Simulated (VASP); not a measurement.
# GaN (P6_3/mmc) in VASP: G0W0 quasiparticle levels with r2SCAN

Aim: the G0W0 quasiparticle levels of GaN with r2SCAN.

Program: VASP 6.6.1. These are calculated values, not measurements. Logs are shortened: lines on timing, memory, paths and dates and some standing lists are left out, and cuts for length are marked.

### 1 The cell of the first run

It takes space group P6_3/mmc (No. 194, hexagonal). The conventional cell has a = 3.300 Å, b = 3.300 Å, c = 4.756 Å, α = 90.00°, β = 90.00°, γ = 120.00°. Ga (site symmetry -6m2) has 5 N at 1.91 to 2.38 Å within 2.5 Å. Within 2.5 Å of N (site symmetry -6m2) lie 5 Ga at 1.91 to 2.38 Å.

### 2 G0W0 quasiparticle levels, r2SCAN

Contents of POSCAR:

```
GaN
1.0
    3.3000347200      0.0000000000      0.0000000000
   -1.6500173600      2.8579139009      0.0000000000
    0.0000000000      0.0000000000      4.7558750487
Ga N
2 2
Direct
    0.3333333333      0.6666666667      0.2500000000
    0.6666666667      0.3333333333      0.7500000000
    0.6666666667      0.3333333333      0.2500000000
    0.3333333333      0.6666666667      0.7500000000
```

Contents of INCAR.step1:

```
SYSTEM = GaN
  PREC = Accurate
  ENCUT = 500
  EDIFF = 1E-8
  ISMEAR = 0
  SIGMA = 0.01
  LREAL = .False.
  LASPH = .True.
  NELM = 80
  ALGO = Normal
  LWAVE = .True.
  LCHARG = .False.
  METAGGA = R2SCAN
  LMIXTAU = .True.
```

Contents of INCAR.step2:

```
SYSTEM = GaN
  PREC = Accurate
  ENCUT = 500
  EDIFF = 1E-8
  ISMEAR = 0
  SIGMA = 0.01
  LREAL = .False.
  LASPH = .True.
  NELM = 1
  ALGO = Exact
  LWAVE = .True.
  LCHARG = .False.
  METAGGA = R2SCAN
  LMIXTAU = .True.
  NBANDS = 48
  LOPTICS = .True.
  ISTART = 1
```

Contents of INCAR.step3:

```
SYSTEM = GaN
  PREC = Accurate
  ENCUT = 500
  EDIFF = 1E-8
  ISMEAR = 0
  SIGMA = 0.01
  LREAL = .False.
  LASPH = .True.
  ALGO = EVGW0
  LWAVE = .False.
  LCHARG = .False.
  METAGGA = R2SCAN
  LMIXTAU = .True.
  NELMGW = 1
  NBANDS = 48
  ENCUTGW = 60
  NOMEGA = 48
  PRECFOCK = Fast
  ISTART = 1
  NBANDSGW = 26
```

Contents of KPOINTS:

```
regular mesh
0
Gamma
  3 3 2
  0 0 0
```

Potentials or basis: VASP PAW PBE potentials, release 64 (Ga_d_GW, N_GW).

Command:

```console
cat potpaw_PBE.64/Ga_d_GW/POTCAR potpaw_PBE.64/N_GW/POTCAR > POTCAR
cp INCAR.step1 INCAR
mpirun -np 1 vasp_std > vasp.out
cp INCAR.step2 INCAR
mpirun -np 1 vasp_std > vasp.out
cp INCAR.step3 INCAR
mpirun -np 1 vasp_std > vasp.out
```

OUTCAR:

```text
SYSTEM = GaN
   PREC = Accurate
   ENCUT = 500
   EDIFF = 1E-8
   ISMEAR = 0
   LREAL = .False.
   LASPH = .True.
   METAGGA = R2SCAN
   NELMGW = 1
   ENCUTGW = 60
   PRECFOCK = Fast
   ISTART = 1

 ion  position               nearest neighbor table
   1  0.333  0.667  0.250-   3 1.91   3 1.91   3 1.91
   2  0.667  0.333  0.750-   4 1.91   4 1.91   4 1.91
   3  0.667  0.333  0.250-   1 1.91   1 1.91   1 1.91
   4  0.333  0.667  0.750-   2 1.91   2 1.91   2 1.91

  LATTYP: Found a hexagonal cell.
 ALAT       =     3.3000347200
 C/A-ratio  =     1.4411590944

  Lattice vectors:

 A1 = (   3.3000347200,   0.0000000000,   0.0000000000)
 A2 = (  -1.6500173600,   2.8579139009,   0.0000000000)
 A3 = (   0.0000000000,   0.0000000000,   4.7558750487)

Analysis of symmetry for initial positions (statically):
=====================================================================
 Subroutine PRICEL returns:
 Original cell was already a primitive cell.

 Routine SETGRP: Setting up the symmetry group for a
 hexagonal supercell.

 Subroutine GETGRP returns: Found 24 space group operations
 (whereof 12 operations were pure point group operations)
 out of a pool of 24 trial point group operations.

The static configuration has the point symmetry D_3d.
 The point group associated with its full space group is D_6h.

Analysis of symmetry for dynamics (positions and initial velocities):
=====================================================================
 Subroutine PRICEL returns:
 Original cell was already a primitive cell.

 Routine SETGRP: Setting up the symmetry group for a
 hexagonal supercell.

 Subroutine GETGRP returns: Found 24 space group operations
 (whereof 12 operations were pure point group operations)
 out of a pool of 24 trial point group operations.

The dynamic configuration has the point symmetry D_3d.
 The point group associated with its full space group is D_6h.

 Subroutine INISYM returns: Found 24 space group operations
 (whereof 12 operations are pure point group operations),
 and found     1 'primitive' translations

----------------------------------------------------------------------------------------

                                     Primitive cell

  volume of cell :      44.8537

  direct lattice vectors                    reciprocal lattice vectors
     3.300034720  0.000000000  0.000000000     0.303027115  0.174952786  0.000000000
    -1.650017360  2.857913901  0.000000000     0.000000000  0.349905573  0.000000000
     0.000000000  0.000000000  4.755875049     0.000000000  0.000000000  0.210266247

  length of vectors
     3.300034720  3.300034720  4.755875049     0.349905573  0.349905573  0.210266247

  position of ions in fractional coordinates (direct lattice)
     0.333333333  0.666666667  0.250000000
     0.666666667  0.333333333  0.750000000
     0.666666667  0.333333333  0.250000000
     0.333333333  0.666666667  0.750000000

  ion indices of the primitive-cell ions
   primitive index   ion index
                 1           1
                 2           2
                 3           3
                 4           4

----------------------------------------------------------------------------------------

 KPOINTS: regular mesh

Automatic generation of k-mesh.
 Grid dimensions read from file:
 generate k-points for:    3    3    2

 Generating k-lattice:

  Cartesian coordinates                     Fractional coordinates (reciprocal lattice)
     0.101009038  0.058317595  0.000000000     0.333333333  0.000000000  0.000000000
     0.000000000  0.116635191  0.000000000     0.000000000  0.333333333  0.000000000
     0.000000000  0.000000000  0.105133124     0.000000000  0.000000000  0.500000000

  Length of vectors
     0.116635191  0.116635191  0.105133124

  Shift w.r.t. Gamma in fractional coordinates (k-lattice)
     0.000000000  0.000000000  0.000000000

 Subroutine IBZKPT returns following result:
 ===========================================

 Found      6 irreducible k-points:

 Following reciprocal coordinates:
            Coordinates               Weight
  0.000000  0.000000  0.000000      1.000000
  0.333333 -0.000000  0.000000      6.000000
  0.333333  0.333333  0.000000      2.000000
  0.000000  0.000000  0.500000      1.000000
  0.333333 -0.000000  0.500000      6.000000
  0.333333  0.333333  0.500000      2.000000
   k-points           NKPTS =      6   k-points in BZ     NKDIM =     18   number of bands    NBANDS=     48
   number of dos      NEDOS =    301   number of ions     NIONS =      4
   total plane-waves  NPLWV =  20736
   dimension x,y,z NGX =    24 NGY =   24 NGZ =   36
   dimension x,y,z NGXF=    48 NGYF=   48 NGZF=   72
   ions per type =               2   2
   NGX,Y,Z   is equivalent  to a cutoff of  12.09, 12.09, 12.58 a.u.
   NGXF,Y,Z  is equivalent  to a cutoff of  24.18, 24.18, 25.17 a.u.
 SYSTEM =  GaN
   PREC   = accura    normal or accurate (medium, high low for compatibility)
   ISTART =      1    job   : 0-new  1-cont  2-samecut
   ICHARG =      0    charge: 1-file 2-atom 10-const
   ISPIN  =      1    spin polarized calculation?
   LNONCOLLINEAR =      F non collinear calculations
   LSORBIT =      F    spin-orbit coupling
   LASPH  =      T    aspherical Exc in radial PAW
   ENCUT  =  500.0 eV  36.75 Ry    6.06 a.u.   6.02  6.02  8.67*2*pi/ulx,y,z
   NELM   =     60;   NELMIN=  2; NELMDL=  0     # of ELM steps
   EDIFF  = 0.1E-07   stopping-criterion for ELM
   LREAL  =      F    real-space projection
   EDIFFG = 0.1E-06   stopping-criterion for IOM
   NSW    =      0    number of steps for IOM
   IBRION =     -1    ionic relax: 0-MD 1-quasi-New 2-CG
   NFREE  =      0    steps in history (QN), initial steepest desc. (CG)
   ISIF   =      0    stress and relaxation
   ISYM   =      3    0-nonsym 1-usesym 2-fastsym
   POTIM  = 0.5000    time-step for ionic-motion
   TEBEG  =    0.0;   TEEND  =   0.0 temperature during run
   PSTRESS=    0.0 pullay stress
   NELECT =      36.0000    total number of electrons
   NUPDOWN=      -1.0000    fix difference up-down
   EMIN   =  10.00;   EMAX   =-10.00  energy-range for DOS
   EFERMI =   0.00;   METHOD = LEGACY
   ISMEAR =     0;   SIGMA  =   0.01  broadening in eV -4-tet -1-fermi 0-gaus
   EFERMI_NEDOS =   21; number of points for ismear=-14 and -15
   IALGO  =     38    algorithm
   IMIX   =      4    mixing-type and parameters
     AMIX     =   0.40;   BMIX     =  1.00
     AMIX_MAG =   1.60;   BMIX_MAG =  1.00
  volume/ion in A,a.u.               =      11.21        75.67
  Fermi-wavevector in a.u.,A,eV,Ry     =   1.521398  2.875026 31.492769  2.314653
  Thomas-Fermi vector in A             =   2.630119
   LORBIT       =      0    0 simple, 1 ext, 2 COOP (PROOUT), +10 PAW based schemes
   METAGGA = R2SCAN    functional components
   LHFCALC =     T    Hartree Fock is set to
   PRECFOCK=fast      Normal, Fast or Accurate (Low or Medium for compatibility)
   ENCUT4O =  -1.0   cutoff for four orbital integrals eV
   NKREDX  =     1    reduce k-point grid by
   NKREDY  =     1    reduce k-point grid by
   NKREDZ  =     1    reduce k-point grid by
   AEXX    =    1.0000 exact exchange contribution
   HFSCREEN=    0.0000 screening length (either q_TF or 0.3 A-1)
   HFSCREENC=   0.0000 screening length for correlation (either q_TF or 0.3 A-1)
   ENCUTFOCK=  -1.0 apply spherical cutoff to Coloumb kernel
   IVDW    =     0    specifies the selected vdW correction
   LEPSILON=     F    determine dielectric tensor
   LRPA    =     F    only Hartree local field effects (RPA)
   LRPAFORCE           =     F    calculate RPA forces
   ENCUTGW             =  60.0    cutoff for response function in eV
   ENCUTGWSOFT         =  48.0    soft cutoff for Coulomb kernel in GW response function in eV
   ENCUTLF             =  -1.0    cutoff for local field effects
   NELMGW              =     1    number of iterations in solving QP/BSE equation
   NELMHF              =     1    number of iterations in the inner HF iteration
   NKREDLFX            =     1    NKREDLFY  =   1   NKREDLFZ  =   1
 non-spin polarized calculation
 Gauss-broadening in eV      SIGMA  =   0.01
  energy-cutoff  :      500.00
  volume of cell :       44.85
 maximum number of plane-waves:      1152
  NGX = 14; NGY = 14; NGZ = 20
   NGX = 13   NGY = 13   NGZ = 17
 maximum number of plane-waves:        54
 NGX is ok and might be reduce to    10

 QP shifts <psi_nk| G(iteration)W_0 |psi_nk>: iteration 1
 for sc-GW calculations column KS-energies equals QP-energies in previous step
 and V_xc(KS)=  KS-energies - (<T + V_ion + V_H > + <T+V_H+V_ion>^1  + <V_x>^1)

 k-point   1 :       0.0000    0.0000    0.0000
  band No.  KS-energies  QP-energies   sigma(KS)   V_xc(KS)     V^pw_x(r,r')   Z            occupation Imag(sigma)

      1     -11.7774     -11.9915     -16.6586     -16.3443     -25.1582       0.6810       2.0000       1.2333
      2     -10.7873     -12.2930     -21.7097     -19.5957     -30.0012       0.7123       2.0000       0.8123
      3      -8.9512     -12.4238     -27.2264     -22.4846     -34.8657       0.7323       2.0000       0.3184
      4      -8.9512     -12.4238     -27.2264     -22.4846     -34.8657       0.7323       2.0000       0.3184
      5      -8.9441     -12.4100     -27.2341     -22.5017     -34.8719       0.7324       2.0000       0.3225
      6      -8.9441     -12.4100     -27.2341     -22.5017     -34.8719       0.7324       2.0000       0.3225
[... 18 lines left out ...]
     25      16.7819      17.9760     -10.3607     -11.8798      -5.8220       0.7861       0.0000      -0.2196
     26      19.1237      20.0434      -9.4924     -10.6975      -3.8751       0.7632       0.0000      -0.4310

 k-point   2 :       0.3333   -0.0000    0.0000
  band No.  KS-energies  QP-energies   sigma(KS)   V_xc(KS)     V^pw_x(r,r')   Z            occupation Imag(sigma)

      1     -10.9825     -11.6338     -18.8250     -17.8921     -27.2011       0.6981       2.0000       1.0412
      2     -10.5569     -12.1988     -22.3365     -20.0230     -30.5947       0.7097       2.0000       0.7468
      3      -8.8795     -12.4676     -27.5360     -22.6601     -35.1425       0.7359       2.0000       0.3050
      4      -8.8333     -12.4469     -27.4870     -22.5679     -35.0076       0.7346       2.0000       0.2652
      5      -8.7967     -12.4484     -27.6286     -22.6665     -35.1419       0.7359       2.0000       0.2552
      6      -8.7823     -12.3822     -27.6354     -22.7528     -35.2361       0.7373       2.0000       0.3062
[... 18 lines left out ...]
     25      18.5122      19.5906     -10.8661     -12.2773      -5.8290       0.7642       0.0000      -0.3251
     26      18.7370      19.3417      -9.7640     -10.5248      -5.3076       0.7948       0.0000      -0.2320

 k-point   3 :       0.3333    0.3333    0.0000
  band No.  KS-energies  QP-energies   sigma(KS)   V_xc(KS)     V^pw_x(r,r')   Z            occupation Imag(sigma)

      1     -10.5487     -11.9567     -21.5952     -19.6135     -29.8717       0.7105       2.0000       0.8107
      2     -10.5487     -11.9567     -21.5952     -19.6135     -29.8717       0.7105       2.0000       0.8107
      3      -8.8664     -12.4864     -27.4660     -22.5346     -34.9744       0.7341       2.0000       0.2591
      4      -8.7834     -12.4066     -27.6525     -22.7328     -35.2215       0.7365       2.0000       0.2854
      5      -8.7834     -12.4066     -27.6525     -22.7328     -35.2215       0.7365       2.0000       0.2854
      6      -8.7834     -12.4066     -27.6525     -22.7328     -35.2215       0.7365       2.0000       0.2854
[... 18 lines left out ...]
     25      18.0878      19.0934     -10.3479     -11.6394      -5.1735       0.7786       0.0000      -0.3635
     26      18.0878      19.0934     -10.3479     -11.6394      -5.1735       0.7786       0.0000      -0.3635

 k-point   4 :       0.0000    0.0000    0.5000
  band No.  KS-energies  QP-energies   sigma(KS)   V_xc(KS)     V^pw_x(r,r')   Z            occupation Imag(sigma)

      1     -11.1145     -11.7720     -18.6953     -17.7544     -27.0691       0.6989       2.0000       1.0685
      2     -11.1145     -11.7720     -18.6953     -17.7544     -27.0691       0.6989       2.0000       1.0685
      3      -8.9744     -12.4355     -27.1865     -22.4527     -34.8206       0.7312       2.0000       0.3189
      4      -8.9744     -12.4355     -27.1865     -22.4527     -34.8206       0.7312       2.0000       0.3189
      5      -8.9744     -12.4355     -27.1865     -22.4527     -34.8206       0.7312       2.0000       0.3189
      6      -8.9744     -12.4355     -27.1865     -22.4527     -34.8206       0.7312       2.0000       0.3189
[... 18 lines left out ...]
     25      15.0524      16.0059      -9.6224     -10.8233      -5.3150       0.7940       0.0000      -0.1699
     26      15.0524      16.0059      -9.6224     -10.8233      -5.3150       0.7940       0.0000      -0.1699

 k-point   5 :       0.3333   -0.0000    0.5000
  band No.  KS-energies  QP-energies   sigma(KS)   V_xc(KS)     V^pw_x(r,r')   Z            occupation Imag(sigma)

      1     -10.6037     -11.7268     -20.6846     -19.0936     -28.9795       0.7059       2.0000       0.8905
      2     -10.6037     -11.7268     -20.6846     -19.0936     -28.9795       0.7059       2.0000       0.8905
      3      -8.9065     -12.4798     -27.4435     -22.5746     -35.0498       0.7339       2.0000       0.3063
      4      -8.9065     -12.4798     -27.4435     -22.5746     -35.0498       0.7339       2.0000       0.3063
      5      -8.7940     -12.3690     -27.5399     -22.6728     -35.1284       0.7345       2.0000       0.2961
      6      -8.7940     -12.3690     -27.5399     -22.6728     -35.1284       0.7345       2.0000       0.2961
[... 18 lines left out ...]
     25      18.1158      19.1793     -10.6758     -12.0487      -5.8378       0.7746       0.0000      -0.2828
     26      18.1158      19.1793     -10.6758     -12.0487      -5.8378       0.7746       0.0000      -0.2828

 k-point   6 :       0.3333    0.3333    0.5000
  band No.  KS-energies  QP-energies   sigma(KS)   V_xc(KS)     V^pw_x(r,r')   Z            occupation Imag(sigma)

      1     -10.4024     -11.8167     -21.7443     -19.7587     -29.9975       0.7123       2.0000       0.8038
      2     -10.4024     -11.8167     -21.7443     -19.7587     -29.9975       0.7123       2.0000       0.8038
      3      -8.9409     -12.5107     -27.4204     -22.5473     -35.0266       0.7325       2.0000       0.3060
      4      -8.9409     -12.5107     -27.4204     -22.5473     -35.0266       0.7325       2.0000       0.3060
      5      -8.7375     -12.4003     -27.6779     -22.7174     -35.1954       0.7384       2.0000       0.2617
      6      -8.7375     -12.4003     -27.6779     -22.7174     -35.1954       0.7384       2.0000       0.2617
[... 18 lines left out ...]
     25      18.6111      19.6514     -10.0033     -11.3431      -4.8840       0.7765       0.0000      -0.3591
     26      18.6111      19.6514     -10.0033     -11.3431      -4.8840       0.7765       0.0000      -0.3591
```

Run time: 61 s. Hardware: 1 thread of Intel Xeon 6975P-C (Granite Rapids), shared host; peak memory 0.4 GiB.

Results:

* Quasiparticle gap: 2.25 eV
* Least direct quasiparticle gap: 2.25 eV
* Band gap of the starting levels on the mesh: 1.85 eV
* Least direct gap of the starting levels on the mesh: 1.85 eV

Caveat: the k points lie up to 0.73 Å⁻¹ apart; bands, screening cutoff and mesh are small and nothing is extrapolated, so the quasiparticle values aren't converged.
